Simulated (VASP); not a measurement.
A run of VASP 6.6.1:

The input INCAR:

```
SYSTEM = InSb
PREC = Accurate
ENCUT = 400
EDIFF = 1E-6
ISMEAR = 0
SIGMA = 0.05
LREAL = .False.
LASPH = .True.
NELM = 120
ALGO = Normal
ISIF = 2
LWAVE = .False.
LCHARG = .False.
LDIPOL = .True.
IDIPOL = 3
DIPOL = 0.5 0.5 0.377
GGA = PE
IVDW = 12
NBANDS = 26
GGA_COMPAT = .False.
NELMDL = -8
```

KPOINTS

```
regular mesh
0
Gamma
  6 6 1
  0 0 0
```

POSCAR

```
InSb
1.0
    4.6453220850      0.0000000000      0.0000000000
   -2.3226610425      4.0229669344      0.0000000000
    0.0000000000      0.0000000000     19.0491155792
In Sb
2 2
Direct
    0.3333333333      0.6666666667      0.2768925291
    0.6666666667      0.5555555556      0.5170379453
    0.6666666667      0.3333333333      0.2362314398
    0.3333333333      0.8888888889      0.4763768560
```

Potentials or basis: VASP PAW PBE potentials, release 64 (In_d, Sb).

Run with:

```console
$ cat potpaw_PBE.64/In_d/POTCAR potpaw_PBE.64/Sb/POTCAR > POTCAR
$ mpirun -np 1 vasp_std > vasp.out
```

Hardware: 1 thread of Intel Xeon 8481C (shared host).

Estimate the wall time of this run.

Run time: 3.4 min on 1 thread of Intel Xeon 8481C, with other jobs on the host, peak memory 0.39 GiB. Counts: scf iterations 26, k points 20.
